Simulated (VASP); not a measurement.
Crystal: Si3N4.

```
Si N
1.0
     7.60440    0.00000    0.00000
    -3.80220    6.58560    0.00000
     0.00000    0.00000    2.90630
Si N
6 8
Direct
  0.76796 0.17408 0.25000
  0.59388 0.76796 0.75000
  0.82592 0.59388 0.25000
  0.23204 0.82592 0.75000
  0.40612 0.23204 0.25000
  0.17408 0.40612 0.75000
  0.02999 0.32990 0.25000
  0.70009 0.02999 0.75000
  0.67010 0.70009 0.25000
  0.97001 0.67010 0.75000
  0.29991 0.97001 0.25000
  0.32990 0.29991 0.75000
  0.66667 0.33333 0.25000
  0.33333 0.66667 0.75000
```

Base run:

```yaml
Program: VASP 6.6.1
Functional: r2SCAN
Potentials_or_basis: VASP PAW PBE potentials, release 64 (Si, N)
Cutoff: 520 eV
k_mesh: 4 × 4 × 10
Occupations: fermi-dirac, width 0.02 eV
Spin: no spin polarisation
```

Its results: band gap on the k mesh 4.99 eV (least direct gap 5.19 eV); pressure -0.3 GPa; largest force 0.048 eV/Å.

**Question.** The run is repeated on the same cell with these changes: functional from r2SCAN to PBE; further incar settings from ALGO = Normal; EDIFF = 1e-08; NBANDS = 45 to ALGO = Normal; EDIFF = 1e-06; NBANDS = 45. What comes out?

**Answer.** Band gap on the k mesh 4.33 eV (least direct gap 4.52 eV); pressure 5.2 GPa; largest force 0.022 eV/Å.

Caveats: the PAW data sets were made with another functional, which shifts forces and pressure a little (at least some runs); the cell stands under pressure (at least some runs).

A k mesh can miss the band edges.

Run times: of two timed runs behind this (inputs of 14 atoms), the shorter took 2.6 min of wall time and the longer 8.5 min, on one MPI rank of Intel Xeon Platinum 8559C (Emerald Rapids). Of these: PBE single point, 2.6 min. Launch command: `mpirun -np 1 vasp_std > vasp.out`. The hosts were shared, so the times are rough.
